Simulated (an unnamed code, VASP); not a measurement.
## GaSb4 in VASP and in the unnamed code

```
Ga Sb
1.0
    -2.77121    2.77121    4.50768
     2.77121   -2.77121    4.50768
     2.77121    2.77121   -4.50768
Ga Sb
1 4
Direct
  0.00000 0.00000 0.00000
  0.32512 0.32512 0.00000
  0.67488 0.67488 0.00000
  0.50000 0.00000 0.50000
  0.00000 0.50000 0.50000
```

Change from the starting cell: species swapped into the SnF4 type (I4/mmm, No. 139).

Alike in both runs: functional PBE; k mesh 6 × 6 × 6; occupations gaussian, width 0.1 eV; no spin polarisation.

The unnamed code relaxed the structure, and its values are those at the end. VASP's run is a single point on that final structure, the one shown.

|  | VASP | unnamed code |
| --- | --- | --- |
| version | VASP 6.6.1 | unnamed code |
| potentials or method | VASP PAW PBE potentials, release 64 (Ga_d, Sb) | scalar-relativistic, plane waves, PAW |
| plane-wave cutoff (eV) | 520 | 420 |
| valence electrons in the cell | 33 | 73 |

|  | VASP | unnamed code | unnamed code less VASP |
| --- | --- | --- | --- |
| gap on the k mesh at the Fermi level (eV) | none | none | - |
| pressure (GPa) | 0.1 | 0.2 | +0.07 |
| rms of the force components (eV/Å) | 0.006 | 0.006 | +0.0002 |

A gap of «none» marks a metal or a gap that the smearing closes. The functional is the same, so the differences come from potentials, cutoffs and numerics. VASP's potentials hold 33 valence electrons a cell and the unnamed code's 73, so a difference there can come from the potentials and not from the codes.

Spin-orbit coupling is off throughout.

Cost of the runs:

- unnamed code: 179 s of wall time on 1 thread of an Intel Xeon at 2.5 GHz (Skylake/Cascade Lake), started by `dft run input.yaml --threads 1 --pin off --max-ram 2560MiB --backend cpu --events-out ev --progress --plain --runs-dir out`.

Each run was timed once on a shared host, so it is rough. The unnamed code's time covers its whole relaxation, of 8 steps. The unnamed code was a development build.
